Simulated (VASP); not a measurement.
The system is LaN.

```
La N
1.0
     0.00000    2.80646    2.80646
     2.80646    0.00000    2.80646
     2.80646    2.80646    0.00000
La N
1 1
Direct
  0.00000 0.00000 0.00000
  0.25000 0.25000 0.25000
```

Base run:

| Quantity | Value |
| --- | --- |
| Program | VASP 6.6.1 |
| Functional | PBEsol |
| Potentials or basis | VASP PAW PBE potentials, release 64 (La, N) |
| Cutoff | 600 eV |
| k mesh | 10 × 10 × 10 |
| Occupations | gaussian, width 0.05 eV |
| Spin | no spin polarisation |

Its results: band gap on the k mesh 1.07 eV (least direct gap 2.17 eV); pressure -3.2 GPa.

Question: The run is repeated on the same cell with these changes: functional from PBEsol to PBE. What comes out?

Answer: Band gap on the k mesh 1.19 eV (least direct gap 2.25 eV); pressure -0.2 GPa.

PBE binds less tightly than PBEsol, so the same cell stands under more pressure.

Caveats: spin-orbit coupling is left out, which moves the levels of the heavy elements; the cell stands under tension (at least some runs); the PAW data sets were made with another functional, which shifts forces and pressure a little (at least some runs).

A k mesh can miss the band edges.

Wall times with 2 atoms in the input: PBEsol single point, 30 s on one MPI rank of Intel Xeon 8481C; PBE single point, 40 s on one MPI rank of Intel Xeon (Emerald Rapids). Launch command: `mpirun -np 1 vasp_std > vasp.out`. Each time covers all that its run computed. The hosts were shared with other jobs, which can slow a run.
